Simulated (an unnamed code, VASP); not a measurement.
## One calculation of Ni, two programs

INCAR

```
ALGO     = Normal         # electronic algorithm
EDIFF    = 1E-7           # SCF threshold, eV
EDIFFG   = -0.01          # ionic threshold
ENCUT    = 600            # plane-wave cutoff, eV
GGA      = PE             # functional
GGA_COMPAT= F            
IBRION   = 2              # ionic algorithm
ISIF     = 3              # what is computed and relaxed
ISMEAR   = -1             # smearing method
ISPIN    = 2              # spin polarisation
LASPH    = T              # aspherical terms in the spheres
LCHARG   = F              # write CHGCAR
LMAXMIX  = 4              # l up to which the mixer works
LORBIT   = 11             # projections on sites
LREAL    = F              # projectors in reciprocal space
LWAVE    = F              # write WAVECAR
MAGMOM   = 0.8 0.8 0.8 0.8 0.8 0.8 0.8 0.8 # initial moments
NELM     = 200            # most SCF steps
NELMIN   = 4            
NSW      = 80             # ionic steps
PREC     = Accurate       # precision mode
SIGMA    = 0.05           # smearing width, eV
```

KPOINTS

```
k-points
0
Gamma
  6 6 6
```

Contents of POSCAR:

```
Ni
1.0
    4.4398105893      0.0000000000      0.0000000000
    0.0000000000      4.4398105893      0.0000000000
    0.0000000000      0.0000000000      4.4398105893
Ni
8
Direct
    0.0000000000      0.0000000000      0.0000000000
    0.5000000000      0.5000000000      0.5000000000
    0.2500000000      0.0000000000      0.5000000000
    0.7500000000      0.0000000000      0.5000000000
    0.5000000000      0.2500000000      0.0000000000
    0.5000000000      0.7500000000      0.0000000000
    0.0000000000      0.5000000000      0.2500000000
    0.0000000000      0.5000000000      0.7500000000
```

Input for the unnamed code:

```yaml
crystal:
  lattice:
    - [4.4398105893, 0.0, 0.0]
    - [0.0, 4.4398105893, 0.0]
    - [0.0, 0.0, 4.4398105893]
  atoms:
    - { symbol: Ni, position: [0.0, 0.0, 0.0], spin: 0.8 }
    - { symbol: Ni, position: [0.5, 0.5, 0.5], spin: 0.8 }
    - { symbol: Ni, position: [0.25, 0.0, 0.5], spin: 0.8 }
    - { symbol: Ni, position: [0.75, 0.0, 0.5], spin: 0.8 }
    - { symbol: Ni, position: [0.5, 0.25, 0.0], spin: 0.8 }
    - { symbol: Ni, position: [0.5, 0.75, 0.0], spin: 0.8 }
    - { symbol: Ni, position: [0.0, 0.5, 0.25], spin: 0.8 }
    - { symbol: Ni, position: [0.0, 0.5, 0.75], spin: 0.8 }
hamiltonian:
  xc: pbe
  pseudopotentials:
    kind: paw
    paw:
      Ni: "pseudopotentials/Ni.paw"
basis:
  ecutwfc: 420
  fft_grid_basis: typed
kpoints:
  mp_grid: { grid: [6, 6, 6], shift: [0, 0, 0] }
magnetization:
  spin_polarized: true
scf:
  occupations: { method: fermi_dirac, width: 0.05 }
relax:
  max_steps: 60
  f_tol: 0.01
  cell: {}
```

Alike in both runs: task relaxation of cell and atoms; functional PBE; k mesh 6 × 6 × 6; occupations fermi-dirac, width 0.05 eV; collinear spin.

|  | VASP | unnamed code |
| --- | --- | --- |
| version | VASP 6.6.1 | unnamed code |
| potentials or method | VASP PAW PBE potentials, release 64 (Ni) | plane waves (420 eV) with PAW, scalar-relativistic |
| plane-wave cutoff (eV) | 600 | 420 |
| valence electrons in the cell | 80 | 144 |

```csv
,VASP,unnamed code,unnamed code less VASP
net moment per atom (μB),0.57,0.57,+0.006
size of the moment on the site where the two differ most (μB),0.57,0.61,+0.032
relaxed volume (Å³/atom),11.13,11.14,+0.010
relaxed length of the cell vector where the two differ most in proportion (Å),4.466,4.467,+0.0014
```

Site moments also hang on the region over which each program counts them. VASP's potentials hold 80 valence electrons a cell and the unnamed code's 144, so a difference there can come from the potentials and not from the codes.
